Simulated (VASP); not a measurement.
# Ta (P6_3/mmc) in VASP: relaxation of volume and atoms at fixed shape with PBEsol

Aim: the relaxation of volume and atoms at fixed shape of Ta with PBEsol.

All numbers are computed with VASP 6.6.1; they aren't measurements. Logs are shortened: lines on timing, memory, paths and dates and some standing lists are left out, and cuts for length are marked.

## 1. The cell of the first run

The structure is hexagonal, space group P6_3/mmc (No. 194). The conventional cell has a = 2.900 Å, b = 2.900 Å, c = 5.166 Å, α = 90.00°, β = 90.00°, γ = 120.00°. Ta (site symmetry -6m2) has 12 Ta at 2.90 to 3.08 Å within 3.8 Å.

This isn't the form of Ta at room conditions, which is bcc.

## 2. Relaxation of volume and atoms at fixed shape, PBEsol

Input file INCAR:

```
PREC = Accurate
ENCUT = 600
EDIFF = 1E-6
ISMEAR = 0
SIGMA = 0.05
LREAL = False
LASPH = True
NELM = 100
ALGO = Normal
ISIF = 8
LWAVE = False
LCHARG = False
GGA = PS
IBRION = 2
NSW = 80
EDIFFG = -0.01
```

Input file KPOINTS:

```
regular mesh
0
Gamma
  18 18 9
```

Input file POSCAR:

```
Ta
1.0
    2.9003700000      0.0000000000      0.0000000000
   -1.4501900000      2.5118000000      0.0000000000
    0.0000000000      0.0000000000      5.1662700000
Ta
2
Direct
    0.6666666667      0.3333333333      0.7500000000
    0.3333333333      0.6666666667      0.2500000000
```

Potentials or basis: VASP PAW PBE potentials, release 64 (Ta_pv).

Started as:

```sh
$ cat potpaw_PBE.64/Ta_pv/POTCAR > POTCAR
$ mpirun -np 1 vasp_std > vasp.out
```

OUTCAR:

```text
PREC = Accurate
   ENCUT = 600
   EDIFF = 1E-6
   ISMEAR = 0
   LREAL = False
   LASPH = True
   NELM = 100
   ISIF = 8
   GGA = PS
   IBRION = 2
   NSW = 80
   EDIFFG = -0.01

 ion  position               nearest neighbor table
   1  0.667  0.333  0.750-   2 3.08   2 3.08   2 3.08   2 3.08   2 3.08   2 3.08
   2  0.333  0.667  0.250-   1 3.08   1 3.08   1 3.08   1 3.08   1 3.08   1 3.08

  LATTYP: Found a hexagonal cell.
 ALAT       =     2.9003700000
 C/A-ratio  =     1.7812451515

  Lattice vectors:

 A1 = (   2.9003700000,   0.0000000000,   0.0000000000)
 A2 = (  -1.4501900000,   2.5118000000,   0.0000000000)
 A3 = (   0.0000000000,   0.0000000000,   5.1662700000)

Analysis of symmetry for initial positions (statically):
=====================================================================
 Subroutine PRICEL returns:
 Original cell was already a primitive cell.

 Routine SETGRP: Setting up the symmetry group for a
 hexagonal supercell.

 Subroutine GETGRP returns: Found 24 space group operations
 (whereof 12 operations were pure point group operations)
 out of a pool of 24 trial point group operations.

The static configuration has the point symmetry D_3d.
 The point group associated with its full space group is D_6h.

Analysis of symmetry for dynamics (positions and initial velocities):
=====================================================================
 Subroutine PRICEL returns:
 Original cell was already a primitive cell.

 Routine SETGRP: Setting up the symmetry group for a
 hexagonal supercell.

 Subroutine GETGRP returns: Found 24 space group operations
 (whereof 12 operations were pure point group operations)
 out of a pool of 24 trial point group operations.

The dynamic configuration has the point symmetry D_3d.
 The point group associated with its full space group is D_6h.

 Subroutine INISYM returns: Found 24 space group operations
 (whereof 12 operations are pure point group operations),
 and found     1 'primitive' translations

----------------------------------------------------------------------------------------

                                     Primitive cell

  volume of cell :      37.6370

  direct lattice vectors                    reciprocal lattice vectors
     2.900370000  0.000000000  0.000000000     0.344783597  0.199061121  0.000000000
    -1.450190000  2.511800000  0.000000000     0.000000000  0.398120869  0.000000000
     0.000000000  0.000000000  5.166270000     0.000000000  0.000000000  0.193563248

[... 100 lines left out ...]
   IALGO  =     38    algorithm
   IMIX   =      4    mixing-type and parameters
     AMIX     =   0.40;   BMIX     =  1.00
     AMIX_MAG =   1.60;   BMIX_MAG =  1.00
  volume/ion in A,a.u.               =      18.82       126.99
  Fermi-wavevector in a.u.,A,eV,Ry     =   1.368812  2.586680 25.492513  1.873647
  Thomas-Fermi vector in A             =   2.494743
   LORBIT       =      0    0 simple, 1 ext, 2 COOP (PROOUT), +10 PAW based schemes
   GGA     = PS    functional components
   LHFCALC =     F    Hartree Fock is set to
   AEXX    =    0.0000 exact exchange contribution
   IVDW    =     0    specifies the selected vdW correction
   LEPSILON=     F    determine dielectric tensor
   LRPA    =     F    only Hartree local field effects (RPA)
 conjugate gradient relaxation of ions
 non-spin polarized calculation
 Gauss-broadening in eV      SIGMA  =   0.05
  energy-cutoff  :      600.00
  volume of cell :       37.64
 maximum number of plane-waves:      1275
 NGX is ok and might be reduce to    24

--------------------------------------- Ionic step        1  -------------------------------------------

 number of electron      22.0000001 magnetization

 Free energy of the ion-electron system (eV)
  ---------------------------------------------------
  ext. energy  EPLUGINS =         0.00000000
  ---------------------------------------------------
  free energy    TOTEN  =       -24.48394569 eV

  energy without entropy =      -24.48126267  energy(sigma->0) =      -24.48260418

------------------------ aborting loop because EDIFF is reached ----------------------------------------

  FORCE on cell =-STRESS in cart. coord.  units (eV):
  Direction    XX          YY          ZZ          XY          YZ          ZX
  --------------------------------------------------------------------------------------
  -------------------------------------------------------------------------------------
  Total       -1.6966657     -1.6966737     -1.6565481      0.0000034      0.0000000      0.0000000
  in kB      -72.2256239    -72.2259632    -70.5178517      0.0001438      0.0000000      0.0000000
  external PRESSURE =     -71.6564796 kB  Pullay stress =       0.0000000 kB
[... 95 lines left out ...]
--------------------------------------- Ionic step        4  -------------------------------------------

 number of electron      21.9999997 magnetization

 Free energy of the ion-electron system (eV)
  ---------------------------------------------------
  ext. energy  EPLUGINS =         0.00000000
  ---------------------------------------------------
  free energy    TOTEN  =       -24.51576333 eV

  energy without entropy =      -24.51323111  energy(sigma->0) =      -24.51449722

 E-fermi :   5.6955     XC(G=0): -12.6835

 val. band max:        5.6945782364   @ k =   0.2222   0.2222   0.1111
 cond. band min:       5.6995643082   @ k =   0.1667   0.0000   0.1111
 fundamental gap:      0.0049860717
 Fermi energy:         5.6955282962

 k-point     1 :       0.0000    0.0000    0.0000
  band No.  band energies     occupation
      1     -28.8048      2.00000
      2     -27.8773      2.00000
      3     -27.7550      2.00000
      4     -27.7549      2.00000
      5     -27.6622      2.00000
      6     -27.6622      2.00000
      7      -2.6293      2.00000
      8       0.6652      2.00000
      9       5.0839      2.00000
     10       5.7022      0.84977
     11       6.2880      0.00000
     12       6.2880      0.00000
     13       6.8810      0.00000
     14       6.8811      0.00000
[... 401 lines left out ...]
      2     -28.7192      2.00000
      3     -28.3220      2.00000
      4     -28.1337      2.00000
      5     -28.0223      2.00000
      6     -27.9748      2.00000
      7       1.8333      2.00000
      8       2.2317      2.00000
      9       2.3733      2.00000
     10       4.9161      2.00000
     11       5.3323      2.00000
     12       6.2230      0.00000
     13       6.3210      0.00000
     14      10.3261      0.00000
     15      10.9515      0.00000

 [... further k-points ...]
[... 5 lines left out ...]
  --------------------------------------------------------------------------------------
  -------------------------------------------------------------------------------------
  Total        0.0427639      0.0427641     -0.0920253     -0.0000001      0.0000000     -0.0000000
  in kB        1.8898984      1.8899073     -4.0669462     -0.0000038      0.0000000     -0.0000000
  external PRESSURE =      -0.0957135 kB  Pullay stress =       0.0000000 kB
[... 17 lines left out ...]
  FREE ENERGIE OF THE ION-ELECTRON SYSTEM (eV)
  ---------------------------------------------------
  free  energy   TOTEN  =       -24.5157633318 eV

  energy  without entropy=      -24.5132311120  energy(sigma->0) =      -24.51449722

 reached required accuracy - stopping structural energy minimisation
```

Wall time 2.3 min (1 thread of AMD EPYC 9R45 (Zen 5), shared host); peak memory 0.23 GiB.

What came out:

- Free energy: -24.5158 eV
- Relaxed volume: 18.13 Å³/atom
- Relaxed cell: a = 2.864 Å, b = 2.864 Å, c = 5.102 Å, α = 90.00°, β = 90.00°, γ = 120.00°
- Space group after relaxing (to 0.1 Å): P6_3/mmc (No. 194)
- Energy gained by relaxing: 15.9 meV/atom
- Ionic steps: 4
- Pressure after relaxing: 0.0 GPa
- Band gap on the k mesh: zero (bands 11 and 12 overlap by 1.95 eV)

Step by step:
| step | energy change (eV) | largest force (eV/Å) | pressure (GPa) | volume (Å³) |
| --- | --- | --- | --- | --- |
| 1 | 0.0000 | 0.0000 | -7.17 | 37.64 |
| 2 | 0.1509 | 0.0000 | 20.80 | 33.24 |
| 3 | -0.0318 | 0.0000 | -0.25 | 36.29 |
| 4 | -0.0318 | 0.0000 | -0.01 | 36.25 |

Final structure:
```yaml
crystal:
  lattice:
    - [2.86438, 0.00000, 0.00000]
    - [-1.43220, 2.48064, 0.00000]
    - [0.00000, 0.00000, 5.10217]
  atoms:
    - { symbol: Ta, position: [0.66667, 0.33333, 0.75000] }
    - { symbol: Ta, position: [0.33333, 0.66667, 0.25000] }
```

Caveat: the PAW data sets were made with another functional, which shifts forces and pressure a little; spin-orbit coupling is left out, which moves the levels of the heavy elements.
